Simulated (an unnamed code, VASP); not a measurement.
## One calculation of LaH, two programs

```xyz
8
Lattice="-2.6350 -0.0011 -2.6405 -2.6281 -5.2608 2.6316 -2.6251 5.2600 2.6331" Properties=species:S:1:pos:R:3 pbc="T T T"
La   -5.2568    2.6287    2.6276
La   -2.6353   -0.0002   -2.6403
La   -2.6260   -0.0007    2.6328
La   -5.2585   -2.6311    2.6282
H    -2.6271   -2.6269    2.6320
H    -2.6313   -0.0046   -0.0043
H    -5.2571   -0.0046    2.6282
H    -2.6259    2.6328    2.6329
```

Change from the starting cell: cell x4, atoms moved at random (sigma 0.05 Å) and cell strained at random (1.5 %), then relaxed without symmetry.

Alike in both runs: functional PBE; k mesh 6 × 4 × 4; occupations gaussian, width 0.2 eV; no spin polarisation.

The unnamed code relaxed the structure, and its values are those at the end. VASP's run is a single point on that final structure, the one shown.

|  | VASP | unnamed code |
| --- | --- | --- |
| version | VASP 6.6.1 | unnamed code |
| potentials or method | VASP PAW PBE potentials, release 64 (La, H), cutoff 520 eV | scalar-relativistic, plane waves, PAW |
| valence electrons in the cell | 48 | 48 |

The unnamed code gave:

```
gap on the k mesh at the Fermi level (eV) : none
pressure (GPa)                            : 0.1
```

Question: Estimate VASP's values.

Answer: gap on the k mesh at the Fermi level (eV): none; pressure (GPa): 0.0.

A gap of «none» marks a metal or a gap that the smearing closes. With one functional, cell and mesh, what is left measures potentials, basis and numerics.

Neither program's run includes spin-orbit coupling.

How long it took:

- unnamed code: 145 s of wall time on 1 thread of an Arm Neoverse V1, started by `dft run input.yaml --threads 1 --pin off --max-ram 2560MiB --backend cpu --events-out ev --progress --plain --runs-dir out`.

Each time is that of a single run on a host shared with other jobs, which can slow it. The unnamed code's time covers its whole relaxation, of 4 steps. The unnamed code was a development build.
